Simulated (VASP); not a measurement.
# In2SbAs (P-4m2) in VASP: further runs, part 2 of 2

VASP 6.6.1. The steps go on from the part before.

### 4 Single point, r2SCAN (30.86 Å³/atom)

This run uses another cell than the first one, of 30.86 Å³/atom.

POSCAR reads:

```
In2SbAs
1.0
    4.4371381915      0.0000000000      0.0000000000
    0.0000000000      4.4371381915      0.0000000000
    0.0000000000      0.0000000000      6.2691460959
As In Sb
1 2 1
Direct
    0.0000000000      0.0000000000      0.0000000000
    0.0000000000      0.5000000000      0.7668656601
    0.5000000000      0.0000000000      0.2331343399
    0.5000000000      0.5000000000      0.5000000000
```

INCAR.step1 reads:

```
PREC = Accurate
ENCUT = 520
ISMEAR = -1
SIGMA = 0.02
LREAL = False
LASPH = True
NELM = 80
NBANDS = 26
GGA = PE
ALGO = Normal
EDIFF = 1E-4
LWAVE = True
LCHARG = False
```

INCAR.step2 reads:

```
PREC = Accurate
ENCUT = 520
EDIFF = 1E-6
ISMEAR = -1
SIGMA = 0.02
LREAL = False
LASPH = True
NELM = 80
ALGO = Normal
ISIF = 2
LWAVE = False
LCHARG = False
METAGGA = R2SCAN
LMIXTAU = True
NBANDS = 26
ISTART = 1
```

KPOINTS reads:

```
Automatic mesh
0
Gamma
  6 6 4
```

Potentials or basis: VASP PAW PBE potentials, release 64 (As, In_d, Sb).

The run is started by

```sh
cat potpaw_PBE.64/As/POTCAR potpaw_PBE.64/In_d/POTCAR potpaw_PBE.64/Sb/POTCAR > POTCAR
cp INCAR.step1 INCAR
mpirun -np 1 vasp_std > vasp.out
cp INCAR.step2 INCAR
mpirun -np 1 vasp_std > vasp.out
```

OUTCAR:

```text
PREC = Accurate
   ENCUT = 520
   EDIFF = 1E-6
   ISMEAR = -1
   LREAL = False
   LASPH = True
   NELM = 80
   ISIF = 2
   METAGGA = R2SCAN
   ISTART = 1

 ion  position               nearest neighbor table
   1  0.000  0.000  0.000-   2 2.66   3 2.66   2 2.66   3 2.66
   2  0.000  0.500  0.767-   1 2.66   1 2.66   4 2.78   4 2.78
   3  0.500  0.000  0.233-   1 2.66   1 2.66   4 2.78   4 2.78
   4  0.500  0.500  0.500-   2 2.78   3 2.78   3 2.78   2 2.78

  LATTYP: Found a simple tetragonal cell.
 ALAT       =     4.4371381915
 C/A-ratio  =     1.4128805156

  Lattice vectors:

 A1 = (   4.4371381915,   0.0000000000,   0.0000000000)
 A2 = (   0.0000000000,   4.4371381915,   0.0000000000)
 A3 = (   0.0000000000,   0.0000000000,   6.2691460959)

Analysis of symmetry for initial positions (statically):
=====================================================================
 Subroutine PRICEL returns:
 Original cell was already a primitive cell.

 Routine SETGRP: Setting up the symmetry group for a
 simple tetragonal supercell.

 Subroutine GETGRP returns: Found  8 space group operations
 (whereof  8 operations were pure point group operations)
 out of a pool of 16 trial point group operations.

The static configuration has the point symmetry D_2d.

Analysis of symmetry for dynamics (positions and initial velocities):
=====================================================================
 Subroutine PRICEL returns:
 Original cell was already a primitive cell.

 Routine SETGRP: Setting up the symmetry group for a
 simple tetragonal supercell.

 Subroutine GETGRP returns: Found  8 space group operations
 (whereof  8 operations were pure point group operations)
 out of a pool of 16 trial point group operations.

The dynamic configuration has the point symmetry D_2d.

[... 118 lines left out ...]
   EFERMI_NEDOS =   21; number of points for ismear=-14 and -15
   IALGO  =     38    algorithm
   IMIX   =      4    mixing-type and parameters
     AMIX     =   0.40;   BMIX     =  1.00
     AMIX_MAG =   1.60;   BMIX_MAG =  1.00
  volume/ion in A,a.u.               =      30.86       208.23
  Fermi-wavevector in a.u.,A,eV,Ry     =   1.085686  2.051649 16.037378  1.178714
  Thomas-Fermi vector in A             =   2.221805
   LORBIT       =      0    0 simple, 1 ext, 2 COOP (PROOUT), +10 PAW based schemes
   METAGGA = R2SCAN    functional components
   LHFCALC =     F    Hartree Fock is set to
   AEXX    =    0.0000 exact exchange contribution
   IVDW    =     0    specifies the selected vdW correction
   LEPSILON=     F    determine dielectric tensor
   LRPA    =     F    only Hartree local field effects (RPA)
 non-spin polarized calculation
  energy-cutoff  :      520.00
  volume of cell :      123.43
 maximum number of plane-waves:      3352
 NGX is ok and might be reduce to    36
   NGX = 17   NGY = 17   NGZ = 23

 number of electron      36.0000000 magnetization

 Free energy of the ion-electron system (eV)
  ---------------------------------------------------
  ext. energy  EPLUGINS =         0.00000000
  ---------------------------------------------------
  free energy    TOTEN  =       -86.69749594 eV

  energy without entropy =      -86.69696785  energy(sigma->0) =      -86.69723190

 E-fermi :   4.6792     XC(G=0):  -9.4290

 val. band max:        4.6739848546   @ k =   0.0000   0.0000   0.0000
 cond. band min:       5.2379653389   @ k =   0.5000   0.0000   0.5000
 fundamental gap:      0.5639804843
 Fermi energy:         4.6792412024

 k-point     1 :       0.0000    0.0000    0.0000
  band No.  band energies     occupation
      1     -10.5122      2.00000
      2     -10.3777      2.00000
      3     -10.3777      2.00000
      4     -10.3714      2.00000
      5     -10.3094      2.00000
      6     -10.3094      2.00000
[... 685 lines left out ...]
     25      11.1740      0.00000
     26      11.7560      0.00000

 [... further k-points ...]

------------------------ aborting loop because EDIFF is reached ----------------------------------------

  FORCE on cell =-STRESS in cart. coord.  units (eV):
  Direction    XX          YY          ZZ          XY          YZ          ZX
  --------------------------------------------------------------------------------------
  -------------------------------------------------------------------------------------
  Total        1.2918280      1.2918280      1.2883527      0.0000000      0.0000000      0.0000000
  in kB       16.7687606     16.7687606     16.7236489      0.0000000      0.0000000      0.0000000
  external PRESSURE =      16.7537234 kB  Pullay stress =       0.0000000 kB

 VOLUME and BASIS-vectors are now :
 -----------------------------------------------------------------------------
  energy-cutoff  :      520.00
  volume of cell :      123.43
      direct lattice vectors                 reciprocal lattice vectors
     4.437138191  0.000000000  0.000000000     0.225370488  0.000000000  0.000000000
     0.000000000  4.437138191  0.000000000     0.000000000  0.225370488  0.000000000
     0.000000000  0.000000000  6.269146096     0.000000000  0.000000000  0.159511357

 POSITION                                       TOTAL-FORCE (eV/Angst)
 -----------------------------------------------------------------------------------
      0.00000      0.00000      0.00000        -0.000000     -0.000000      0.000000
      0.00000      2.21857      4.80759        -0.000000     -0.000000      0.020807
      2.21857      0.00000      1.46155         0.000000     -0.000000     -0.020807
      2.21857      2.21857      3.13457        -0.000000      0.000000      0.000000
 -----------------------------------------------------------------------------------
    total drift:                                0.000000     -0.000000      0.000000

  FREE ENERGIE OF THE ION-ELECTRON SYSTEM (eV)
  ---------------------------------------------------
  free  energy   TOTEN  =       -86.6974959382 eV

  energy  without entropy=      -86.6969678533  energy(sigma->0) =      -86.69723190
```

OUTCAR.step1:

```text
PREC = Accurate
   ENCUT = 520
   ISMEAR = -1
   LREAL = False
   LASPH = True
   NELM = 80
[... 924 lines left out ...]
      0.00000      2.21857      4.80759         0.000000     -0.000000      0.010122
      2.21857      0.00000      1.46155         0.000000     -0.000000     -0.010122
      2.21857      2.21857      3.13457         0.000000      0.000000      0.000000
 -----------------------------------------------------------------------------------
    total drift:                                0.000000      0.000000      0.000000

  FREE ENERGIE OF THE ION-ELECTRON SYSTEM (eV)
  ---------------------------------------------------
  free  energy   TOTEN  =       -14.4914284179 eV

  energy  without entropy=      -14.4909605898  energy(sigma->0) =      -14.49119450
```

Run time: 11 min. Hardware: 1 thread of Intel Xeon 8259CL, shared host; peak memory 0.32 GiB.

Results:

| Item | Value |
| --- | --- |
| Free energy | -86.6975 eV |
| Pressure | 1.7 GPa |
| Largest force | 0.021 eV/Å |
| Band gap on the k mesh | zero (filled and empty bands touch) |

Forces in eV/Å, atoms in the order of the input:
```
As   0.000  0.000  0.000
In   0.000  0.000  0.021
In   0.000  0.000 -0.021
Sb   0.000  0.000  0.000
```

Caveat: semilocal functionals underestimate gaps, so a narrow gap can read as zero; the PAW data sets were made with another functional, which shifts forces and pressure a little; spin-orbit coupling is left out, which moves the levels of the heavy elements.

### 5 The runs side by side

| level | cell | gap on the mesh (eV) | pressure (GPa) | largest force (eV/Å) |
| --- | --- | --- | --- | --- |
| PBE | a = 4.629, b = 4.629, c = 6.531 Å, 4 atoms | none | -2.1 | 0.03 |
| r2SCAN | a = 4.391, b = 4.391, c = 6.204 Å, 4 atoms | 0.10 | 3.5 | 0.03 |
| r2SCAN | a = 4.437, b = 4.437, c = 6.269 Å, 4 atoms | none | 1.7 | 0.02 |

Alike in all rows: task single point; potentials or basis VASP PAW PBE potentials, release 64 (As, In_d, Sb); no spin polarisation; k mesh 6 × 6 × 4; cutoff (eV) 520; smearing fermi-dirac 0.02 eV.

Caveats: spin-orbit coupling is left out, which moves the levels of the heavy elements; semilocal functionals underestimate gaps, so a narrow gap can read as zero (at least some runs); the PAW data sets were made with another functional, which shifts forces and pressure a little (at least some runs); the cell stands under pressure (at least some runs).

Absolute energies hang on the potentials; compare differences alone.
